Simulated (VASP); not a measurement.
# Si30Bi (a cell with a defect) in VASP: a series of runs

Si30Bi (a cell with a defect) is run at these levels: HSE06; tasks: single point.

Everything below comes from runs of VASP 6.6.1. Logs are shortened: lines on timing, memory, paths and dates and some standing lists are left out, and cuts for length are marked.

### 1 The cell of the first run

The cell holds a defect, 31 atoms: a = 9.474 Å, b = 9.474 Å, c = 9.474 Å, α = 109.47°, β = 109.47°, γ = 109.47°.

### 2 Single point, HSE06, collinear spin

Contents of POSCAR:

```
Si30Bi
1.0
   -5.4697269700      5.4697269700      5.4697269700
    5.4697269700     -5.4697269700      5.4697269700
    5.4697269700      5.4697269700     -5.4697269700
Si Bi
30 1
Direct
    0.0015306900      0.0046720100      0.2561799200
    0.0015360600      0.2557028200      0.0051495000
   -0.0005103400      0.5007467900      0.7510954200
   -0.0005052700      0.7506215400      0.5012246000
    0.2485955700      0.0018267200      0.0022997100
    0.2475991800      0.2490090000      0.7504590800
    0.2475977800      0.7499810200      0.2494867600
    0.4974277000     -0.0022608400      0.7511829400
    0.4967510300      0.2415639800      0.5023131700
    0.4967602300      0.5018384300      0.2420455200
    0.4974285700      0.7507079300     -0.0017806000
    0.7480969500      0.0007496300      0.5019651200
    0.7461976700      0.2506045100      0.2510815700
    0.7481023900      0.5014910800      0.0012244600
    0.7599136400      0.7627649700      0.7632432100
   -0.0017787600      0.0010546700      0.5023517200
   -0.0079013500      0.2481503400      0.2486261500
   -0.0017753400      0.5018732100      0.0015292600
    0.0005342900      0.7511894400      0.7516662300
    0.2477675900     -0.0006480700      0.2510006300
    0.2477759700      0.2505295800     -0.0001699600
    0.2473699900      0.4977704100      0.7528526300
    0.2473736500      0.7523685800      0.4982466100
    0.4963039000     -0.0006390300     -0.0001610200
    0.4979464100      0.2480665400      0.7525269500
    0.4979456200      0.7520461600      0.2485428100
    0.7508257000      0.0046604100      0.7549764600
    0.7486317200      0.2512968900      0.5021082800
    0.7486384400      0.5016353200      0.2517737700
    0.7508262400      0.7544974400      0.0051396100
    0.4315744900      0.5038057900      0.5042846000
```

Contents of INCAR.step1:

```
ALGO = Normal ; EDIFF = 1E-5
ENCUT = 400 ; GGA = PE
GGA_COMPAT = False ; ISIF = 2
ISMEAR = -1 ; ISPIN = 2
LASPH = True ; LCHARG = False
LORBIT = 11 ; LREAL = Auto
LWAVE = True ; MAGMOM = 0 0 0.01 0.01 0 0.02 0.02 0.01 0.05 0.05 0.01 0.01 -0.01 0.01 -0.04 0.02 -0.19 0.02 0 0.02 0.02 0.22 0.22 -0.02 0.02 0.02 -0.01 0.01 0.01 -0.01 0.01
NBANDS = 92 ; NELM = 200
NUPDOWN = 1.0 ; PREC = Accurate
SIGMA = 0.01
```

Contents of INCAR.step2:

```
ALGO = Normal ; EDIFF = 1E-6
ENCUT = 400 ; GGA = PE
GGA_COMPAT = False ; HFSCREEN = 0.2079
ISIF = 2 ; ISMEAR = -1
ISPIN = 2 ; ISTART = 1
LASPH = True ; LCHARG = False
LHFCALC = True ; LORBIT = 11
LREAL = Auto ; LWAVE = False
MAGMOM = 0 0 0.01 0.01 0 0.02 0.02 0.01 0.05 0.05 0.01 0.01 -0.01 0.01 -0.04 0.02 -0.19 0.02 0 0.02 0.02 0.22 0.22 -0.02 0.02 0.02 -0.01 0.01 0.01 -0.01 0.01 ; NBANDS = 92
NELM = 200 ; NUPDOWN = 1.0
PREC = Accurate ; PRECFOCK = Fast
SIGMA = 0.01
```

Contents of KPOINTS:

```
Automatic mesh
0
Gamma
  1 1 1
  0.25 0.25 0.25
```

Potentials or basis: VASP PAW PBE potentials, release 64 (Si, Bi_d).

The run is started by

```bash
> cat potpaw_PBE.64/Si/POTCAR potpaw_PBE.64/Bi_d/POTCAR > POTCAR
> cp INCAR.step1 INCAR
> mpirun -np 1 vasp_std > vasp.out
> cp INCAR.step2 INCAR
> mpirun -np 1 vasp_std > vasp.out
```

OUTCAR:

```text
EDIFF = 1E-6
   ENCUT = 400
   GGA = PE
   HFSCREEN = 0.2079
   ISIF = 2
   ISMEAR = -1
   ISPIN = 2
   ISTART = 1
   LASPH = True
   LHFCALC = True
   LORBIT = 11
   LREAL = Auto
   NELM = 200
   NUPDOWN = 1.0
   PREC = Accurate
   PRECFOCK = Fast

 ion  position               nearest neighbor table
   1  0.002  0.005  0.256-  16 2.35  17 2.36  20 2.37  30 2.37
   2  0.002  0.256  0.005-  18 2.35  17 2.36  21 2.37  27 2.37
   3  0.999  0.501  0.751-  22 2.35  28 2.37  19 2.37  18 2.37
   4  0.999  0.751  0.501-  23 2.35  29 2.37  19 2.37  16 2.37
   5  0.249  0.002  0.002-  24 2.36  19 2.37  21 2.37  20 2.37
   6  0.248  0.249  0.750-  22 2.35  16 2.35  21 2.36  25 2.37
[... 22 lines left out ...]
  29  0.749  0.502  0.252-  10 2.36   4 2.37  13 2.37  14 2.37
  30  0.751  0.754  0.005-  15 2.35  11 2.37   1 2.37  14 2.38
  31  0.432  0.504  0.504-  15 2.74   9 2.75  10 2.75  23 3.37  22 3.37  17 3.42

  LATTYP: Found a body centered cubic cell.
 ALAT       =    10.9394539400

  Lattice vectors:

 A1 = (  -5.4697269700,   5.4697269700,   5.4697269700)
 A2 = (   5.4697269700,  -5.4697269700,   5.4697269700)
 A3 = (   5.4697269700,   5.4697269700,  -5.4697269700)

Analysis of symmetry for initial positions (statically):
=====================================================================
 Subroutine PRICEL returns:
 Original cell was already a primitive cell.

 Routine SETGRP: Setting up the symmetry group for a
 body centered cubic supercell.

 Subroutine GETGRP returns: Found  2 space group operations
 (whereof  1 operations were pure point group operations)
 out of a pool of 48 trial point group operations.

The static configuration has the point symmetry C_1 .
 The point group associated with its full space group is C_1h.

Analysis of symmetry for dynamics (positions and initial velocities):
=====================================================================
 Subroutine PRICEL returns:
 Original cell was already a primitive cell.

 Routine SETGRP: Setting up the symmetry group for a
 body centered cubic supercell.

 Subroutine GETGRP returns: Found  2 space group operations
 (whereof  1 operations were pure point group operations)
 out of a pool of 48 trial point group operations.

The dynamic configuration has the point symmetry C_1 .
 The point group associated with its full space group is C_1h.

Analysis of structural, dynamic, and magnetic symmetry:
=====================================================================
 Subroutine PRICEL returns:
 Original cell was already a primitive cell.

 Routine SETGRP: Setting up the symmetry group for a
 body centered cubic supercell.

 Subroutine GETGRP returns: Found  2 space group operations
 (whereof  1 operations were pure point group operations)
 out of a pool of 48 trial point group operations.

The overall configuration has the point symmetry C_1 .
 The point group associated with its full space group is C_1h.

 Subroutine INISYM returns: Found  2 space group operations
 (whereof  1 operations are pure point group operations),
 and found     1 'primitive' translations

----------------------------------------------------------------------------------------

                                     Primitive cell

  volume of cell :     654.5713

  direct lattice vectors                    reciprocal lattice vectors
    -5.469726970  5.469726970  5.469726970     0.000000000  0.091412241  0.091412241
     5.469726970 -5.469726970  5.469726970     0.091412241  0.000000000  0.091412241
     5.469726970  5.469726970 -5.469726970     0.091412241  0.091412241  0.000000000

  length of vectors
     9.473845016  9.473845016  9.473845016     0.129276431  0.129276431  0.129276431

  position of ions in fractional coordinates (direct lattice)
     0.001530690  0.004672010  0.256179920
     0.001536060  0.255702820  0.005149500
     0.999489660  0.500746790  0.751095420
     0.999494730  0.750621540  0.501224600
     0.248595570  0.001826720  0.002299710
     0.247599180  0.249009000  0.750459080
[... 23 lines left out ...]
     0.750826240  0.754497440  0.005139610
     0.431574490  0.503805790  0.504284600

  ion indices of the primitive-cell ions
[... 72 lines left out ...]
   ISTART =      1    job   : 0-new  1-cont  2-samecut
   ICHARG =      0    charge: 1-file 2-atom 10-const
   ISPIN  =      2    spin polarized calculation?
   LNONCOLLINEAR =      F non collinear calculations
   LSORBIT =      F    spin-orbit coupling
   LASPH  =      T    aspherical Exc in radial PAW
   ENCUT  =  400.0 eV  29.40 Ry    5.42 a.u.  15.45 15.45 15.45*2*pi/ulx,y,z
   NELM   =    200;   NELMIN=  2; NELMDL=  0     # of ELM steps
   EDIFF  = 0.1E-05   stopping-criterion for ELM
   LREAL  =      T    real-space projection
   EDIFFG = 0.1E-04   stopping-criterion for IOM
   NSW    =      0    number of steps for IOM
   IBRION =     -1    ionic relax: 0-MD 1-quasi-New 2-CG
[... 23 lines left out ...]
   ENCUT4O =  -1.0   cutoff for four orbital integrals eV
   NKREDX  =     1    reduce k-point grid by
   NKREDY  =     1    reduce k-point grid by
   NKREDZ  =     1    reduce k-point grid by
   AEXX    =    0.2500 exact exchange contribution
   HFSCREEN=    0.2079 screening length (either q_TF or 0.3 A-1)
   HFSCREENC=   0.2079 screening length for correlation (either q_TF or 0.3 A-1)
   ENCUTFOCK=  -1.0 apply spherical cutoff to Coloumb kernel
   IVDW    =     0    specifies the selected vdW correction
   LEPSILON=     F    determine dielectric tensor
   LRPA    =     F    only Hartree local field effects (RPA)
 spin polarized calculation
  energy-cutoff  :      400.00
  volume of cell :      654.57
 maximum number of plane-waves:     11872
 NGX is ok and might be reduce to    64
  NGX = 32; NGY = 32; NGZ = 32

 number of electron     135.0000000 magnetization       1.0000000

 Free energy of the ion-electron system (eV)
  ---------------------------------------------------
  ext. energy  EPLUGINS =         0.00000000
  ---------------------------------------------------
  free energy    TOTEN  =      -187.10255924 eV

  energy without entropy =     -187.10255924  energy(sigma->0) =     -187.10255924

 E-fermi :   5.6328     XC(G=0):  -7.7617

 val. band max:        5.4322649723   @ k =   0.2500   0.2500   0.2500
 cond. band min:       6.3447102690   @ k =   0.2500   0.2500   0.2500
 fundamental gap:      0.9124452967
 Fermi energy:         5.7320025928

 spin component 1

 k-point     1 :       0.2500    0.2500    0.2500
  band No.  band energies     occupation
      1     -18.9663      1.00000
      2     -18.9661      1.00000
      3     -18.9272      1.00000
      4     -18.9263      1.00000
      5     -18.9164      1.00000
      6      -7.3686      1.00000
[... 71 lines left out ...]
     78       7.5446      0.00000
     79       7.7455      0.00000
 Fermi energy:         5.6328079802

 spin component 2

 k-point     1 :       0.2500    0.2500    0.2500
  band No.  band energies     occupation
      1     -18.9578      1.00000
      2     -18.9521      1.00000
      3     -18.9225      1.00000
      4     -18.9179      1.00000
      5     -18.9125      1.00000
      6      -7.3365      1.00000
[... 71 lines left out ...]
     78       7.5782      0.00000
     79       7.7819      0.00000
 [bands above 79 left out]

------------------------ aborting loop because EDIFF is reached ----------------------------------------

  FORCE on cell =-STRESS in cart. coord.  units (eV):
  Direction    XX          YY          ZZ          XY          YZ          ZX
  --------------------------------------------------------------------------------------
  -------------------------------------------------------------------------------------
  Total       -6.1251381     -3.6795653     -3.6795653      0.6350851     -1.5083585      0.6350855
  in kB      -14.9923437     -9.0063779     -9.0063779      1.5544815     -3.6919704      1.5544825
  external PRESSURE =     -11.0016998 kB  Pullay stress =       0.0000000 kB

 VOLUME and BASIS-vectors are now :
 -----------------------------------------------------------------------------
  energy-cutoff  :      400.00
  volume of cell :      654.57
      direct lattice vectors                 reciprocal lattice vectors
    -5.469726970  5.469726970  5.469726970     0.000000000  0.091412241  0.091412241
     5.469726970 -5.469726970  5.469726970     0.091412241  0.000000000  0.091412241
     5.469726970  5.469726970 -5.469726970     0.091412241  0.091412241  0.000000000

 POSITION                                       TOTAL-FORCE (eV/Angst)
 -----------------------------------------------------------------------------------
      1.41842      1.38405     -1.36731        -0.034117     -0.043811     -0.045480
      1.41839     -1.36206      1.37886        -0.034117     -0.045480     -0.043811
      1.38030      6.83627      4.09760         0.013546     -0.051616     -0.014842
      1.38029      4.10283      6.83110         0.013546     -0.014842     -0.051616
     -1.33718      1.36234      1.35716        -0.006077     -0.001653     -0.001653
      4.11252      4.09709     -1.38850        -0.022206      0.009189     -0.005408
[... 23 lines left out ...]
      0.04819      0.00803      8.20560         0.017126      0.050929      0.029923
      3.15338      2.36321      2.35798        -0.235060      0.243866      0.243866
 -----------------------------------------------------------------------------------
    total drift:                               -0.011437      0.004899      0.005551

  FREE ENERGIE OF THE ION-ELECTRON SYSTEM (eV)
  ---------------------------------------------------
  free  energy   TOTEN  =      -187.1025592380 eV

  energy  without entropy=     -187.1025592380  energy(sigma->0) =     -187.10255924

 total charge

# of ion       s       p       d       tot
------------------------------------------
    1        0.752   0.956   0.000   1.708
    2        0.752   0.956   0.000   1.708
    3        0.750   0.957   0.000   1.707
    4        0.750   0.957   0.000   1.707
    5        0.751   0.961   0.000   1.712
    6        0.752   0.963   0.000   1.715
[... 23 lines left out ...]
   30        0.753   0.954   0.000   1.707
   31        1.572   1.426   9.924  12.921
--------------------------------------------------
tot         24.245  29.901   9.924  64.070

 magnetization (x)

# of ion       s       p       d       tot
------------------------------------------
    1        0.000  -0.000   0.000  -0.000
    2        0.000  -0.000   0.000  -0.000
    3       -0.000   0.005   0.000   0.005
    4       -0.000   0.005   0.000   0.005
    5        0.002   0.000   0.000   0.003
    6       -0.000   0.009   0.000   0.009
[... 23 lines left out ...]
   30       -0.002  -0.009   0.000  -0.011
   31        0.017  -0.015   0.007   0.009
--------------------------------------------------
tot          0.073   0.320   0.007   0.400
```

It took 31 min on 1 thread of Intel Xeon 8259CL, shared host; peak memory 0.93 GiB.

What came out:

```
Free energy                                           : -187.1026 eV
Pressure                                              : -1.1 GPa
Largest force                                         : 0.417 eV/Å
Net moment                                            : 1.00 μB per cell
Site moments                                          : Si -0.00, +0.01, +0.00, +0.04, -0.01, -0.04, +0.02, -0.19, +0.21, -0.02 (each value once); Bi +0.01 μB
Valence electrons inside the program's atomic spheres : Si 1.71, 1.72, 1.70, 1.67, 1.68 (each value once); Bi 12.92
```

Forces on the atoms (eV/Å):
```
Si  -0.034 -0.044 -0.045
Si  -0.034 -0.045 -0.044
Si   0.014 -0.052 -0.015
Si   0.014 -0.015 -0.052
Si  -0.006 -0.002 -0.002
Si  -0.022  0.009 -0.005
Si  -0.022 -0.005  0.009
Si   0.012  0.004  0.019
Si   0.107 -0.095 -0.006
Si   0.107 -0.006 -0.095
Si   0.012  0.019  0.004
Si   0.000 -0.002 -0.019
Si   0.016 -0.015 -0.015
Si   0.000 -0.019 -0.002
Si   0.014 -0.130 -0.130
Si  -0.003  0.004  0.017
Si  -0.131 -0.064 -0.064
Si  -0.003  0.017  0.004
Si  -0.035  0.000  0.000
Si   0.000  0.008 -0.016
Si   0.000 -0.016  0.008
Si   0.110  0.137 -0.067
Si   0.110 -0.067  0.137
Si   0.019  0.015  0.015
Si  -0.007  0.012 -0.016
Si  -0.007 -0.016  0.012
Si   0.017  0.030  0.051
Si  -0.014 -0.005  0.046
Si  -0.014  0.046 -0.005
Si   0.017  0.051  0.030
Bi  -0.235  0.244  0.244
```

Caveat: the k points lie up to 0.81 Å⁻¹ apart, too coarse for converged energies, forces and pressures; the PAW data sets were made with another functional, which shifts forces and pressure a little; spin-orbit coupling is left out, which moves the levels of the heavy elements; the total moment is fixed, so each spin has its own Fermi level and the state may be an excited one.

### 3 Single point, HSE06, collinear spin

Contents of POSCAR:

```
Si30Bi
1.0
   -5.4697269700      5.4697269700      5.4697269700
    5.4697269700     -5.4697269700      5.4697269700
    5.4697269700      5.4697269700     -5.4697269700
Si Bi
30 1
Direct
   -0.0045590700     -0.0035817500      0.2477059400
   -0.0031144200      0.2492132400     -0.0010371400
   -0.0040316400      0.5004006400      0.7508312500
   -0.0017148400      0.7507372500      0.5012529000
    0.2481325800     -0.0004155200      0.0006848200
    0.2489747200      0.2502201200      0.7541105400
    0.2480620500      0.7515679600      0.2501425600
    0.4994246200      0.0043827200      0.7516918300
    0.4957087600      0.2458598700      0.4973991800
    0.5013617500      0.5003818100      0.2478333300
    0.4991575200      0.7505634700      0.0043039900
    0.7489427200      0.0012109900      0.5015008400
    0.7479401700      0.2500511400      0.2509027200
    0.7483473500      0.5003927900     -0.0010291800
    0.7502052400      0.7549013500      0.7519105700
   -0.0013140100      0.0011473400      0.5011187500
   -0.0099071800      0.2401048400      0.2411680500
   -0.0014724200      0.5003893000      0.0014579800
   -0.0035977400      0.7502578400      0.7502299800
    0.2467390600     -0.0005597000      0.2486504500
    0.2484552400      0.2493751000      0.0042883300
    0.2481714900      0.5003980500      0.7624070600
    0.2503910200      0.7606924300      0.5014676300
    0.4979371700     -0.0003671400      0.0003656100
    0.4985776200      0.2533492600      0.7503128700
    0.4994744700      0.7514030500      0.2553233900
    0.7476934500      0.0013454800      0.7496091100
    0.7465580600      0.2505425900      0.5003696300
    0.7497024000      0.5003933400      0.2502288600
    0.7456323800      0.7474474100     -0.0026315000
    0.3175647800      0.5003988000      0.5034380800
```

Contents of INCAR.step1:

```
PREC = Accurate
ENCUT = 400
EDIFF = 1E-5
ISMEAR = -1
SIGMA = 0.01
LREAL = Auto
LASPH = T
NELM = 200
ALGO = Normal
ISIF = 2
LWAVE = T
ISPIN = 2
MAGMOM = 0.02 0.02 0 0.01 0.02 -0.01 0.02 0.02 0.22 -0.19 -0.01 0.02 0.01 -0.02 0.22 0.01 0.05 0 0.01 0.02 0 -0.04 0.05 0.01 0.01 0 0.02 0.01 -0.01 0.01 0.01
LORBIT = 11
NUPDOWN = 1.0
NBANDS = 92
GGA = PE
GGA_COMPAT = F
```

Contents of INCAR.step2:

```
PREC = Accurate
ENCUT = 400
EDIFF = 1E-6
ISMEAR = -1
SIGMA = 0.01
LREAL = Auto
LASPH = T
NELM = 200
ALGO = Normal
ISIF = 2
LWAVE = F
LCHARG = T
ISPIN = 2
MAGMOM = 0.02 0.02 0 0.01 0.02 -0.01 0.02 0.02 0.22 -0.19 -0.01 0.02 0.01 -0.02 0.22 0.01 0.05 0 0.01 0.02 0 -0.04 0.05 0.01 0.01 0 0.02 0.01 -0.01 0.01 0.01
LORBIT = 11
NUPDOWN = 1.0
GGA = PE
LHFCALC = T
HFSCREEN = 0.2079
PRECFOCK = Fast
LELF = T
LVHAR = T
NBANDS = 92
ISTART = 1
GGA_COMPAT = F
```

KPOINTS is that of step 2.

Potentials or basis: VASP PAW PBE potentials, release 64 (Si, Bi_d).

The run is started by

```bash
> cat potpaw_PBE.64/Si/POTCAR potpaw_PBE.64/Bi_d/POTCAR > POTCAR
> cp INCAR.step1 INCAR
> mpirun -np 1 vasp_std > vasp.out
> cp INCAR.step2 INCAR
> mpirun -np 1 vasp_std > vasp.out
```

Run time: 34 min. Hardware: 1 thread of Intel Xeon 8259CL, shared host; peak memory 0.93 GiB.

Results (log left out):

| Item | Value |
| --- | --- |
| Free energy | -187.1021 eV |
| Pressure | -1.1 GPa |
| Largest force | 0.421 eV/Å |
| Net moment | 1.00 μB per cell |
| Site moments | Si +0.01, +0.02, -0.00, -0.01, +0.21, -0.19, -0.02, +0.04, +0.00, -0.04 (each value once); Bi +0.01 μB |
| Valence electrons inside the program's atomic spheres | Si 1.71, 1.68, 1.67, 1.70, 1.72 (each value once); Bi 12.92 |

Forces in eV/Å, atoms in the order of the input:
```
Si  -0.015 -0.006 -0.012
Si  -0.016  0.001 -0.008
Si  -0.002 -0.037  0.002
Si  -0.006 -0.012 -0.045
Si   0.017 -0.004 -0.005
Si   0.030  0.017 -0.049
Si   0.008  0.001  0.015
Si   0.011 -0.006  0.015
Si  -0.068  0.113 -0.138
Si  -0.063 -0.134  0.064
Si   0.050  0.017 -0.030
Si   0.005 -0.004 -0.017
Si   0.045 -0.012  0.006
Si   0.016  0.019 -0.015
Si   0.139  0.113  0.068
Si  -0.003 -0.001  0.018
Si  -0.006  0.107  0.096
Si  -0.002 -0.007  0.002
Si  -0.051  0.013  0.015
Si  -0.005 -0.023 -0.009
Si  -0.045 -0.033  0.043
Si  -0.130  0.014  0.131
Si  -0.095  0.107  0.006
Si  -0.018 -0.001  0.002
Si   0.004  0.013 -0.019
Si  -0.042 -0.034  0.045
Si   0.009 -0.023  0.005
Si  -0.015  0.014  0.051
Si  -0.015  0.015  0.016
Si   0.018  0.012 -0.005
Bi   0.246 -0.238 -0.245
```

Stress tensor (GPa, compression positive):
```
-0.90  0.16  0.36
 0.16 -1.50 -0.17
 0.36 -0.17 -0.90
```

Caveat: the k points lie up to 0.81 Å⁻¹ apart, too coarse for converged energies, forces and pressures; the PAW data sets were made with another functional, which shifts forces and pressure a little; spin-orbit coupling is left out, which moves the levels of the heavy elements; the total moment is fixed, so each spin has its own Fermi level and the state may be an excited one.
